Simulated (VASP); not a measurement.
# CsSnI3 (Pm-3m) in VASP: further runs, part 2 of 2

VASP 6.6.1. Earlier steps stand in the parts before.

### Step 3. Relaxation of the atoms, PBE

INCAR

```
PREC = Accurate ; ENCUT = 450
EDIFF = 1E-7 ; ISMEAR = 0
SIGMA = 0.01 ; LREAL = False
LASPH = True ; NELM = 120
ALGO = Normal ; ISIF = 2
LWAVE = False ; LCHARG = False
GGA = PE ; IBRION = 2
NSW = 80 ; EDIFFG = -0.03
GGA_COMPAT = False ; NELMIN = 4
```

KPOINTS

```
Automatic mesh
0
Gamma
  3 3 3
```

POSCAR

```
CsSnI3
1.0
    6.2057000000      0.0000000000      0.0000000000
    0.0000000000      6.2057000000      0.0000000000
    0.0000000000      0.0000000000      6.2057000000
Cs Sn I
1 1 3
Direct
    0.0000000000      0.0000000000      0.0000000000
    0.5000000000      0.5000000000      0.5000000000
    0.0000000000      0.5000000000      0.5000000000
    0.5000000000      0.0000000000      0.5000000000
    0.5000000000      0.5000000000      0.0000000000
```

Potentials or basis: VASP PAW PBE potentials, release 64 (Cs_sv, Sn_d, I).

Launch:

```sh
> cat potpaw_PBE.64/Cs_sv/POTCAR potpaw_PBE.64/Sn_d/POTCAR potpaw_PBE.64/I/POTCAR > POTCAR
> mpirun -np 1 vasp_std > vasp.out
```

OUTCAR:

```text
PREC = Accurate
   ENCUT = 450
   EDIFF = 1E-7
   ISMEAR = 0
   LREAL = False
   LASPH = True
   NELM = 120
   ISIF = 2
   GGA = PE
   IBRION = 2
   NSW = 80
   EDIFFG = -0.03
   NELMIN = 4

 ion  position               nearest neighbor table
   1  0.000  0.000  0.000-
   2  0.500  0.500  0.500-   3 3.10   4 3.10   5 3.10   5 3.10   4 3.10   3 3.10
   3  0.000  0.500  0.500-   2 3.10   2 3.10
   4  0.500  0.000  0.500-   2 3.10   2 3.10
   5  0.500  0.500  0.000-   2 3.10   2 3.10

  LATTYP: Found a simple cubic cell.
 ALAT       =     6.2057000000

  Lattice vectors:

 A1 = (   6.2057000000,   0.0000000000,   0.0000000000)
 A2 = (   0.0000000000,   6.2057000000,   0.0000000000)
 A3 = (   0.0000000000,   0.0000000000,   6.2057000000)

Analysis of symmetry for initial positions (statically):
=====================================================================
 Subroutine PRICEL returns:
 Original cell was already a primitive cell.

 Routine SETGRP: Setting up the symmetry group for a
 simple cubic supercell.

 Subroutine GETGRP returns: Found 48 space group operations
 (whereof 48 operations were pure point group operations)
 out of a pool of 48 trial point group operations.

The static configuration has the point symmetry O_h .

Analysis of symmetry for dynamics (positions and initial velocities):
=====================================================================
 Subroutine PRICEL returns:
 Original cell was already a primitive cell.

 Routine SETGRP: Setting up the symmetry group for a
 simple cubic supercell.

 Subroutine GETGRP returns: Found 48 space group operations
 (whereof 48 operations were pure point group operations)
 out of a pool of 48 trial point group operations.

The dynamic configuration has the point symmetry O_h .

 Subroutine INISYM returns: Found 48 space group operations
 (whereof 48 operations are pure point group operations),
 and found     1 'primitive' translations

----------------------------------------------------------------------------------------

                                     Primitive cell

  volume of cell :     238.9859

  direct lattice vectors                    reciprocal lattice vectors
     6.205700000  0.000000000  0.000000000     0.161142176  0.000000000  0.000000000
     0.000000000  6.205700000  0.000000000     0.000000000  0.161142176  0.000000000
     0.000000000  0.000000000  6.205700000     0.000000000  0.000000000  0.161142176

  length of vectors
     6.205700000  6.205700000  6.205700000     0.161142176  0.161142176  0.161142176

  position of ions in fractional coordinates (direct lattice)
     0.000000000  0.000000000  0.000000000
     0.500000000  0.500000000  0.500000000
     0.000000000  0.500000000  0.500000000
     0.500000000  0.000000000  0.500000000
     0.500000000  0.500000000  0.000000000

  ion indices of the primitive-cell ions
   primitive index   ion index
                 1           1
                 2           2
                 3           3
                 4           4
                 5           5

----------------------------------------------------------------------------------------

 KPOINTS: Automatic mesh

Automatic generation of k-mesh.
 Grid dimensions read from file:
 generate k-points for:    3    3    3

 Generating k-lattice:

  Cartesian coordinates                     Fractional coordinates (reciprocal lattice)
     0.053714059  0.000000000  0.000000000     0.333333333  0.000000000  0.000000000
     0.000000000  0.053714059  0.000000000     0.000000000  0.333333333  0.000000000
     0.000000000  0.000000000  0.053714059     0.000000000  0.000000000  0.333333333

  Length of vectors
     0.053714059  0.053714059  0.053714059

  Shift w.r.t. Gamma in fractional coordinates (k-lattice)
     0.000000000  0.000000000  0.000000000

 Subroutine IBZKPT returns following result:
 ===========================================

 Found      4 irreducible k-points:

 Following reciprocal coordinates:
            Coordinates               Weight
  0.000000  0.000000  0.000000      1.000000
  0.333333  0.000000  0.000000      6.000000
  0.333333  0.333333  0.000000     12.000000
  0.333333  0.333333  0.333333      8.000000
   k-points           NKPTS =      4   k-points in BZ     NKDIM =      4   number of bands    NBANDS=     26
   number of dos      NEDOS =    301   number of ions     NIONS =      5
   total plane-waves  NPLWV = 110592
   dimension x,y,z NGX =    48 NGY =   48 NGZ =   48
   dimension x,y,z NGXF=    96 NGYF=   96 NGZF=   96
   ions per type =               1   1   3
   NGX,Y,Z   is equivalent  to a cutoff of  12.86, 12.86, 12.86 a.u.
   NGXF,Y,Z  is equivalent  to a cutoff of  25.72, 25.72, 25.72 a.u.
 SYSTEM =  unknown system
   PREC   = accura    normal or accurate (medium, high low for compatibility)
   ISTART =      0    job   : 0-new  1-cont  2-samecut
   ICHARG =      2    charge: 1-file 2-atom 10-const
   ISPIN  =      1    spin polarized calculation?
   LNONCOLLINEAR =      F non collinear calculations
   LSORBIT =      F    spin-orbit coupling
   LASPH  =      T    aspherical Exc in radial PAW
   ENCUT  =  450.0 eV  33.07 Ry    5.75 a.u.  10.73 10.73 10.73*2*pi/ulx,y,z
   NELM   =    120;   NELMIN=  4; NELMDL= -5     # of ELM steps
   EDIFF  = 0.1E-06   stopping-criterion for ELM
   LREAL  =      F    real-space projection
   EDIFFG = -.3E-01   stopping-criterion for IOM
   NSW    =     80    number of steps for IOM
   IBRION =      2    ionic relax: 0-MD 1-quasi-New 2-CG
   NFREE  =      1    steps in history (QN), initial steepest desc. (CG)
   ISIF   =      2    stress and relaxation
   ISYM   =      2    0-nonsym 1-usesym 2-fastsym
   POTIM  = 0.5000    time-step for ionic-motion
   TEBEG  =    0.0;   TEEND  =   0.0 temperature during run
   PSTRESS=    0.0 pullay stress
   NELECT =      44.0000    total number of electrons
   NUPDOWN=      -1.0000    fix difference up-down
   EMIN   =  10.00;   EMAX   =-10.00  energy-range for DOS
   EFERMI =   0.00;   METHOD = LEGACY
   ISMEAR =     0;   SIGMA  =   0.01  broadening in eV -4-tet -1-fermi 0-gaus
   EFERMI_NEDOS =   21; number of points for ismear=-14 and -15
   IALGO  =     38    algorithm
   IMIX   =      4    mixing-type and parameters
     AMIX     =   0.40;   BMIX     =  1.00
     AMIX_MAG =   1.60;   BMIX_MAG =  1.00
  volume/ion in A,a.u.               =      47.80       322.55
  Fermi-wavevector in a.u.,A,eV,Ry     =   0.931326  1.759950 11.801253  0.867368
  Thomas-Fermi vector in A             =   2.057807
   LORBIT       =      0    0 simple, 1 ext, 2 COOP (PROOUT), +10 PAW based schemes
   GGA     = PE    functional components
   LHFCALC =     F    Hartree Fock is set to
   AEXX    =    0.0000 exact exchange contribution
   IVDW    =     0    specifies the selected vdW correction
   LEPSILON=     F    determine dielectric tensor
   LRPA    =     F    only Hartree local field effects (RPA)
 conjugate gradient relaxation of ions
 non-spin polarized calculation
 Gauss-broadening in eV      SIGMA  =   0.01
  energy-cutoff  :      450.00
  volume of cell :      238.99
 maximum number of plane-waves:      5186
 NGX is ok and might be reduce to    48

 number of electron      43.9999983 magnetization

 Free energy of the ion-electron system (eV)
  ---------------------------------------------------
  ext. energy  EPLUGINS =         0.00000000
  ---------------------------------------------------
  free energy    TOTEN  =       -14.21438975 eV

  energy without entropy =      -14.21438975  energy(sigma->0) =      -14.21438975

 E-fermi :   1.3987     XC(G=0):  -7.5259

 val. band max:        1.3518398541   @ k =   0.3333   0.3333   0.3333
 cond. band min:       4.4361918715   @ k =   0.3333   0.3333   0.3333
 fundamental gap:      3.0843520175
 Fermi energy:         1.3987477206

 k-point     1 :       0.0000    0.0000    0.0000
  band No.  band energies     occupation
      1     -19.4364      2.00000
      2     -19.1486      2.00000
      3     -19.1486      2.00000
      4     -19.1277      2.00000
      5     -19.1277      2.00000
      6     -19.1277      2.00000
[... 105 lines left out ...]
     25       4.8540      0.00000
     26       6.2818      0.00000

------------------------ aborting loop because EDIFF is reached ----------------------------------------

  FORCE on cell =-STRESS in cart. coord.  units (eV):
  Direction    XX          YY          ZZ          XY          YZ          ZX
  --------------------------------------------------------------------------------------
  -------------------------------------------------------------------------------------
  Total        0.4067374      0.4067374      0.4067374      0.0000000      0.0000000     -0.0000000
  in kB        2.7267939      2.7267939      2.7267939      0.0000000      0.0000000     -0.0000000
  external PRESSURE =       2.7267939 kB  Pullay stress =       0.0000000 kB

 VOLUME and BASIS-vectors are now :
 -----------------------------------------------------------------------------
  energy-cutoff  :      450.00
  volume of cell :      238.99
      direct lattice vectors                 reciprocal lattice vectors
     6.205700000  0.000000000  0.000000000     0.161142176  0.000000000  0.000000000
     0.000000000  6.205700000  0.000000000     0.000000000  0.161142176  0.000000000
     0.000000000  0.000000000  6.205700000     0.000000000  0.000000000  0.161142176

 POSITION                                       TOTAL-FORCE (eV/Angst)
 -----------------------------------------------------------------------------------
      0.00000      0.00000      0.00000         0.000000      0.000000      0.000000
      3.10285      3.10285      3.10285         0.000000      0.000000      0.000000
      0.00000      3.10285      3.10285         0.000000      0.000000      0.000000
      3.10285      0.00000      3.10285         0.000000      0.000000      0.000000
      3.10285      3.10285      0.00000         0.000000      0.000000      0.000000
 -----------------------------------------------------------------------------------
    total drift:                                0.000000     -0.000000     -0.000000

  FREE ENERGIE OF THE ION-ELECTRON SYSTEM (eV)
  ---------------------------------------------------
  free  energy   TOTEN  =       -14.2143897461 eV

  energy  without entropy=      -14.2143897461  energy(sigma->0) =      -14.21438975

 reached required accuracy - stopping structural energy minimisation
```

Run time: 60 s. Hardware: 1 thread of Intel Xeon 8481C, shared host; peak memory 0.32 GiB.

What came out:

```yaml
Free_energy: -14.2144 eV
Pressure_after_relaxing: 0.3 GPa
Band_gap_on_the_k_mesh: 3.08 eV
```

Final structure:
```
Cs Sn I
1.0
     6.20570    0.00000    0.00000
     0.00000    6.20570    0.00000
     0.00000    0.00000    6.20570
Cs Sn I
1 1 3
Direct
  0.00000 0.00000 0.00000
  0.50000 0.50000 0.50000
  0.00000 0.50000 0.50000
  0.50000 0.00000 0.50000
  0.50000 0.50000 0.00000
```

Caveat: the relaxation stopped at its first step, so nothing moved; spin-orbit coupling is left out, which moves the levels of the heavy elements; an odd mesh through Γ misses points on the zone boundary, where band edges can lie.
